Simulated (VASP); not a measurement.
# ZnSnN2 (P1) in VASP: single point with PBE

Aim: the single point of ZnSnN2 with PBE.

Program: VASP 6.6.1. These are calculated values, not measurements. Logs are shortened: lines on timing, memory, paths and dates and some standing lists are left out, and cuts for length are marked.

## 1. The cell of the first run

The typed cell holds 4 atoms: a = 5.465 Å, b = 5.465 Å, c = 5.465 Å, α = 33.69°, β = 33.69°, γ = 33.69°.

## 2. Single point, PBE

INCAR

```
PREC = Accurate
ENCUT = 520
EDIFF = 1E-6
ISMEAR = -1
SIGMA = 0.146
LREAL = False
LASPH = True
NELM = 100
ALGO = Normal
ISIF = 2
LWAVE = False
LCHARG = False
GGA = PE
NBANDS = 26
```

KPOINTS

```
regular mesh
0
Gamma
  6 6 6
```

POSCAR

```
ZnSnN2
1.0
    1.5836871722      0.9143422152      5.1498174729
   -1.5836871722      0.9143422152      5.1498174729
    0.0000000000     -1.8286844304      5.1498174729
Zn Sn N
1 1 2
Direct
    1.0572688890     -0.0288982722     -0.0320341395
    0.4708237120      0.4869866263      0.5368276834
    0.2440226431      0.2235943663      0.2897465322
    0.7706793100      0.8043399982      0.6861936496
```

Potentials or basis: VASP PAW PBE potentials, release 64 (Zn, Sn_d, N).

The run is started by

```
$ cat potpaw_PBE.64/Zn/POTCAR potpaw_PBE.64/Sn_d/POTCAR potpaw_PBE.64/N/POTCAR > POTCAR
$ mpirun -np 1 vasp_std > vasp.out
```

OUTCAR:

```text
PREC = Accurate
   ENCUT = 520
   EDIFF = 1E-6
   ISMEAR = -1
   LREAL = False
   LASPH = True
   NELM = 100
   ISIF = 2
   GGA = PE

 ion  position               nearest neighbor table
   1  0.057  0.971  0.968-   3 2.05   4 2.20   4 2.21   3 2.22   3 2.36   2 3.04   2 3.05   2 3.13
                             2 3.20   2 3.28   2 3.29
   2  0.471  0.487  0.537-   4 2.06   4 2.10   3 2.24   3 2.27   3 2.32   4 2.44   1 3.04   1 3.05
                             1 3.13   1 3.20   1 3.28   1 3.29
   3  0.244  0.224  0.290-   1 2.05   1 2.22   2 2.24   2 2.27   2 2.32   1 2.36
   4  0.771  0.804  0.686-   2 2.06   2 2.10   1 2.20   1 2.21   2 2.44

  LATTYP: Found a trigonal (rhomboedric) cell.
 ALAT       =     5.4648610916
 COS(alpha) =     0.8320381927

  Lattice vectors:

 A1 = (   1.5836871722,   0.9143422152,   5.1498174729)
 A2 = (  -1.5836871722,   0.9143422152,   5.1498174729)
 A3 = (   0.0000000000,  -1.8286844304,   5.1498174729)

Analysis of symmetry for initial positions (statically):
=====================================================================
 Subroutine PRICEL returns:
 Original cell was already a primitive cell.

 Routine SETGRP: Setting up the symmetry group for a
 trigonal (rhombohedral) supercell.

 Subroutine GETGRP returns: Found  1 space group operations
 (whereof  1 operations were pure point group operations)
 out of a pool of 12 trial point group operations.

The static configuration has the point symmetry C_1 .

Analysis of symmetry for dynamics (positions and initial velocities):
=====================================================================
 Subroutine PRICEL returns:
 Original cell was already a primitive cell.

 Routine SETGRP: Setting up the symmetry group for a
 trigonal (rhombohedral) supercell.

 Subroutine GETGRP returns: Found  1 space group operations
 (whereof  1 operations were pure point group operations)
 out of a pool of 12 trial point group operations.

The dynamic configuration has the point symmetry C_1 .

 Subroutine INISYM returns: Found  1 space group operations
 (whereof  1 operations are pure point group operations),
 and found     1 'primitive' translations

----------------------------------------------------------------------------------------

                                     Primitive cell

  volume of cell :      44.7426

  direct lattice vectors                    reciprocal lattice vectors
     1.583687172  0.914342215  5.149817473     0.315718918  0.182280402  0.064727213
    -1.583687172  0.914342215  5.149817473    -0.315718918  0.182280402  0.064727213
     0.000000000 -1.828684430  5.149817473     0.000000000 -0.364560804  0.064727213

  length of vectors
     5.464861092  5.464861092  5.464861092     0.370262329  0.370262329  0.370262329

  position of ions in fractional coordinates (direct lattice)
     0.057268889  0.971101728  0.967965861
     0.470823712  0.486986626  0.536827683
     0.244022643  0.223594366  0.289746532
     0.770679310  0.804339998  0.686193650

  ion indices of the primitive-cell ions
   primitive index   ion index
                 1           1
                 2           2
                 3           3
                 4           4

----------------------------------------------------------------------------------------

 KPOINTS: regular mesh

Automatic generation of k-mesh.
 Grid dimensions read from file:
 generate k-points for:    6    6    6

 Generating k-lattice:

  Cartesian coordinates                     Fractional coordinates (reciprocal lattice)
     0.052619820  0.030380067  0.010787869     0.166666667  0.000000000  0.000000000
    -0.052619820  0.030380067  0.010787869     0.000000000  0.166666667  0.000000000
     0.000000000 -0.060760134  0.010787869     0.000000000  0.000000000  0.166666667

  Length of vectors
     0.061710388  0.061710388  0.061710388

  Shift w.r.t. Gamma in fractional coordinates (k-lattice)
     0.000000000  0.000000000  0.000000000

 Subroutine IBZKPT returns following result:
 ===========================================

 Found    112 irreducible k-points:

 Following reciprocal coordinates:
            Coordinates               Weight
  0.000000  0.000000  0.000000      1.000000
  0.166667  0.000000  0.000000      2.000000
  0.000000  0.166667  0.000000      2.000000
  0.000000  0.000000  0.166667      2.000000
  0.333333  0.000000  0.000000      2.000000
  0.000000  0.333333  0.000000      2.000000
[... 16 lines left out ...]
 -0.166667  0.500000 -0.000000      2.000000
  0.166667  0.000000  0.500000      2.000000
 [... further k-points ...]
   k-points           NKPTS =    112   k-points in BZ     NKDIM =    112   number of bands    NBANDS=     26
   number of dos      NEDOS =    301   number of ions     NIONS =      4
   total plane-waves  NPLWV =  74088
   dimension x,y,z NGX =    42 NGY =   42 NGZ =   42
   dimension x,y,z NGXF=    84 NGYF=   84 NGZF=   84
   ions per type =               1   1   2
   NGX,Y,Z   is equivalent  to a cutoff of  12.78, 12.78, 12.78 a.u.
   NGXF,Y,Z  is equivalent  to a cutoff of  25.55, 25.55, 25.55 a.u.
 SYSTEM =  unknown system
   PREC   = accura    normal or accurate (medium, high low for compatibility)
   ISTART =      0    job   : 0-new  1-cont  2-samecut
   ICHARG =      2    charge: 1-file 2-atom 10-const
   ISPIN  =      1    spin polarized calculation?
   LNONCOLLINEAR =      F non collinear calculations
   LSORBIT =      F    spin-orbit coupling
   LASPH  =      T    aspherical Exc in radial PAW
   ENCUT  =  520.0 eV  38.22 Ry    6.18 a.u.  10.16 10.16 10.16*2*pi/ulx,y,z
   NELM   =    100;   NELMIN=  2; NELMDL= -5     # of ELM steps
   EDIFF  = 0.1E-05   stopping-criterion for ELM
   LREAL  =      F    real-space projection
   EDIFFG = 0.1E-04   stopping-criterion for IOM
   NSW    =      0    number of steps for IOM
   IBRION =     -1    ionic relax: 0-MD 1-quasi-New 2-CG
   NFREE  =      0    steps in history (QN), initial steepest desc. (CG)
   ISIF   =      2    stress and relaxation
   ISYM   =      2    0-nonsym 1-usesym 2-fastsym
   POTIM  = 0.5000    time-step for ionic-motion
   TEBEG  =    0.0;   TEEND  =   0.0 temperature during run
   PSTRESS=    0.0 pullay stress
   NELECT =      36.0000    total number of electrons
   NUPDOWN=      -1.0000    fix difference up-down
   EMIN   =  10.00;   EMAX   =-10.00  energy-range for DOS
   EFERMI =   0.00;   METHOD = LEGACY
   ISMEAR =    -1;   SIGMA  =   0.15  broadening in eV -4-tet -1-fermi 0-gaus
   EFERMI_NEDOS =   21; number of points for ismear=-14 and -15
   IALGO  =     38    algorithm
   IMIX   =      4    mixing-type and parameters
     AMIX     =   0.40;   BMIX     =  1.00
     AMIX_MAG =   1.60;   BMIX_MAG =  1.00
  volume/ion in A,a.u.               =      11.19        75.48
  Fermi-wavevector in a.u.,A,eV,Ry     =   1.522656  2.877403 31.544870  2.318483
  Thomas-Fermi vector in A             =   2.631206
   LORBIT       =      0    0 simple, 1 ext, 2 COOP (PROOUT), +10 PAW based schemes
   GGA     = PE    functional components
   LHFCALC =     F    Hartree Fock is set to
   AEXX    =    0.0000 exact exchange contribution
   IVDW    =     0    specifies the selected vdW correction
   LEPSILON=     F    determine dielectric tensor
   LRPA    =     F    only Hartree local field effects (RPA)
 non-spin polarized calculation
  energy-cutoff  :      520.00
  volume of cell :       44.74
 maximum number of plane-waves:      1226
 NGX is ok and might be reduce to    42
   NGX = 21   NGY = 21   NGZ = 21

 number of electron      36.0000004 magnetization

 Free energy of the ion-electron system (eV)
  ---------------------------------------------------
  ext. energy  EPLUGINS =         0.00000000
  ---------------------------------------------------
  free energy    TOTEN  =       -20.05997233 eV

  energy without entropy =      -20.05372806  energy(sigma->0) =      -20.05685019

 E-fermi :   8.2395     XC(G=0): -12.3381

 val. band max:        7.6588299950   @ k =   0.0000   0.5000   0.5000
 cond. band min:       8.2831176615   @ k =   0.0000   0.0000   0.0000
 fundamental gap:      0.6242876665
 Fermi energy:         8.2394931323

 k-point     1 :       0.0000    0.0000    0.0000
  band No.  band energies     occupation
      1     -13.5750      2.00000
      2     -13.5183      2.00000
      3     -13.5021      2.00000
      4     -13.3379      2.00000
      5     -13.3292      2.00000
      6      -9.0183      2.00000
[... 18 lines left out ...]
     25      21.0578      0.00000
     26      21.1822      0.00000

 k-point     2 :       0.1667    0.0000    0.0000
  band No.  band energies     occupation
      1     -13.5924      2.00000
      2     -13.5018      2.00000
      3     -13.4486      2.00000
      4     -13.3905      2.00000
      5     -13.3393      2.00000
      6      -8.5924      2.00000
[... 18 lines left out ...]
     25      19.1480      0.00000
     26      20.7119      0.00000

 k-point     3 :       0.0000    0.1667    0.0000
  band No.  band energies     occupation
      1     -13.6047      2.00000
      2     -13.4911      2.00000
      3     -13.4510      2.00000
      4     -13.3899      2.00000
      5     -13.3366      2.00000
      6      -8.6043      2.00000
[... 18 lines left out ...]
     25      19.2340      0.00000
     26      20.5885      0.00000

 k-point     4 :       0.0000    0.0000    0.1667
  band No.  band energies     occupation
      1     -13.6249      2.00000
      2     -13.4669      2.00000
      3     -13.4506      2.00000
      4     -13.3871      2.00000
      5     -13.3405      2.00000
      6      -8.5779      2.00000
[... 18 lines left out ...]
     25      19.7464      0.00000
     26      20.1346      0.00000

 k-point     5 :       0.3333    0.0000    0.0000
  band No.  band energies     occupation
      1     -13.7337      2.00000
      2     -13.5160      2.00000
      3     -13.4108      2.00000
      4     -13.3588      2.00000
      5     -13.2642      2.00000
      6      -7.4234      2.00000
[... 18 lines left out ...]
     25      18.5643      0.00000
     26      20.4055      0.00000

 k-point     6 :       0.0000    0.3333    0.0000
  band No.  band energies     occupation
      1     -13.7450      2.00000
      2     -13.5305      2.00000
      3     -13.4064      2.00000
      4     -13.3397      2.00000
      5     -13.2647      2.00000
      6      -7.4664      2.00000
[... 427 lines left out ...]
 k-point    21 :       0.5000    0.0000   -0.1667
  band No.  band energies     occupation
      1     -13.7486      2.00000
      2     -13.5102      2.00000
      3     -13.4542      2.00000
      4     -13.3754      2.00000
      5     -13.2085      2.00000
      6      -6.4805      2.00000
[... 18 lines left out ...]
     25      18.7018      0.00000
     26      18.8834      0.00000

 k-point    22 :       0.0000    0.5000    0.1667
  band No.  band energies     occupation
      1     -13.7578      2.00000
      2     -13.5177      2.00000
      3     -13.4551      2.00000
      4     -13.3587      2.00000
      5     -13.2092      2.00000
      6      -6.5422      2.00000
[... 18 lines left out ...]
     25      18.4951      0.00000
     26      18.9708      0.00000

 k-point    23 :      -0.1667    0.5000   -0.0000
  band No.  band energies     occupation
      1     -13.7459      2.00000
      2     -13.5122      2.00000
      3     -13.4648      2.00000
      4     -13.2953      2.00000
      5     -13.2808      2.00000
      6      -6.5253      2.00000
[... 18 lines left out ...]
     25      17.6971      0.00000
     26      19.5467      0.00000

 k-point    24 :       0.1667    0.0000    0.5000
  band No.  band energies     occupation
      1     -13.7476      2.00000
      2     -13.4839      2.00000
      3     -13.4384      2.00000
      4     -13.3493      2.00000
      5     -13.2750      2.00000
      6      -6.4051      2.00000
[... 18 lines left out ...]
     25      18.3555      0.00000
     26      19.0447      0.00000

 [... further k-points ...]
[... 5 lines left out ...]
  --------------------------------------------------------------------------------------
  -------------------------------------------------------------------------------------
  Total        3.4164646      2.3534317      2.5891051     -0.3603335      1.4863577     -0.6022992
  in kB      122.3393725     84.2734781     92.7126530    -12.9030983     53.2246327    -21.5675908
  external PRESSURE =      99.7751679 kB  Pullay stress =       0.0000000 kB

 VOLUME and BASIS-vectors are now :
 -----------------------------------------------------------------------------
  energy-cutoff  :      520.00
  volume of cell :       44.74
      direct lattice vectors                 reciprocal lattice vectors
     1.583687172  0.914342215  5.149817473     0.315718918  0.182280402  0.064727213
    -1.583687172  0.914342215  5.149817473    -0.315718918  0.182280402  0.064727213
     0.000000000 -1.828684430  5.149817473     0.000000000 -0.364560804  0.064727213

 POSITION                                       TOTAL-FORCE (eV/Angst)
 -----------------------------------------------------------------------------------
     -1.44723     -0.82982     10.28077        -0.068444     -0.539853     -0.034231
     -0.02560     -0.10592      7.69711        -0.000863      0.964860      1.642108
      0.03235     -0.10229      3.90028        -0.162724      0.346785     -1.028416
     -0.05331      0.18527     11.64483         0.232031     -0.771792     -0.579461
 -----------------------------------------------------------------------------------
    total drift:                               -0.000020     -0.000017      0.000073

  FREE ENERGIE OF THE ION-ELECTRON SYSTEM (eV)
  ---------------------------------------------------
  free  energy   TOTEN  =       -20.0599723304 eV

  energy  without entropy=      -20.0537280567  energy(sigma->0) =      -20.05685019
```

Run time: 5.1 min. Hardware: 1 thread of AMD EPYC 9R45 (Zen 5), shared host; peak memory 0.29 GiB.

Results:

- Free energy: -20.0600 eV
- Pressure: 10.0 GPa
- Largest force: 1.905 eV/Å
- Band gap on the k mesh: 0.62 eV, indirect (least direct gap 0.71 eV)

Forces on the atoms (eV/Å):
```
Zn  -0.068 -0.540 -0.034
Sn  -0.001  0.965  1.642
N   -0.163  0.347 -1.028
N    0.232 -0.772 -0.579
```

Caveat: spin-orbit coupling is left out, which moves the levels of the heavy elements; forces of over 1 eV/Å act on the atoms, so gaps and moduli don't describe the material at rest. A hybrid or GW would open this gap; PBE tends to underestimate it.
